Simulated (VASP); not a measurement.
Write the native input for VASP 6.6.1 that does the following.

* Task: relaxation of the atoms
* Functional: PBE
* Dispersion: D3(BJ)
* Potentials or basis: VASP PAW PBE potentials, release 64 (Mg, O)
* Cutoff: 520 eV
* k mesh: 2 × 2 × 2
* Occupations: fermi-dirac, width 0.02 eV
* Spin: no spin polarisation
* Dipole correction: no
* Further INCAR settings: LREAL = Auto; ALGO = Normal; EDIFF = 1e-07; IBRION = 2; EDIFFG = -0.08; NSW = 45

The structure of Mg9O8 (a cell with a defect) lies in POSCAR:

```
Mg9O8
1.0
    0.0000000000      3.9160000000      3.9160000000
    3.9160000000      0.0000000000      3.9160000000
    3.9160000000      3.9160000000      0.0000000000
Mg O
9 8
Direct
    0.0000000000      0.0000000000      0.0000000000
    0.0000000000      0.0000000000      0.5000000000
    0.0000000000      0.5000000000      0.0000000000
    0.0000000000      0.5000000000      0.5000000000
    0.5000000000      0.0000000000      0.0000000000
    0.5000000000      0.0000000000      0.5000000000
    0.5000000000      0.5000000000      0.0000000000
    0.5000000000      0.5000000000      0.5000000000
    0.1199799000      0.6378067000      0.1130877000
    0.2500000000      0.2500000000      0.2500000000
    0.2500000000      0.2500000000      0.7500000000
    0.2500000000      0.7500000000      0.2500000000
    0.2500000000      0.7500000000      0.7500000000
    0.7500000000      0.2500000000      0.2500000000
    0.7500000000      0.2500000000      0.7500000000
    0.7500000000      0.7500000000      0.2500000000
    0.7500000000      0.7500000000      0.7500000000
```

The input as run:

INCAR

```
SYSTEM = Mg9O8
ALGO     = Normal         ! electronic algorithm
EDIFF    = 1E-7           ! SCF threshold, eV
EDIFFG   = -0.08          ! ionic threshold
ENCUT    = 520            ! plane-wave cutoff, eV
GGA      = PE             ! functional
IBRION   = 2              ! ionic algorithm
ISIF     = 2              ! what is computed and relaxed
ISMEAR   = -1             ! smearing method
IVDW     = 12             ! dispersion correction
LASPH    = .True.         ! aspherical terms in the spheres
LCHARG   = .False.        ! write CHGCAR
LREAL    = Auto         
LWAVE    = .False.        ! write WAVECAR
NELM     = 80             ! most SCF steps
NSW      = 45             ! ionic steps
PREC     = Accurate       ! precision mode
SIGMA    = 0.02           ! smearing width, eV
```

KPOINTS

```
k-points
0
Gamma
  2 2 2
  0 0 0
```

Potentials or basis: VASP PAW PBE potentials, release 64 (Mg, O).

Command:

```console
$ cat potpaw_PBE.64/Mg/POTCAR potpaw_PBE.64/O/POTCAR > POTCAR
$ mpirun -np 1 vasp_std > vasp.out
```

It gave:

```json
{
 "Pressure after relaxing": "116.1 GPa",
 "Largest force after relaxing": "0.064 eV/Å",
 "Band gap on the k mesh": "zero (bands 33 and 34 overlap by 0.89 eV)",
 "Dispersion energy per atom": "-0.417 eV"
}
```

Caveat: the k points lie up to 0.69 Å⁻¹ apart, too coarse for converged energies and pressures of a metal; the relaxation stopped at a loose force limit of 0.08 eV/Å, so its end isn't a converged minimum.

It took 46 min on 1 thread of Intel Xeon 8259CL, with other jobs on the host, peak memory 0.31 GiB.
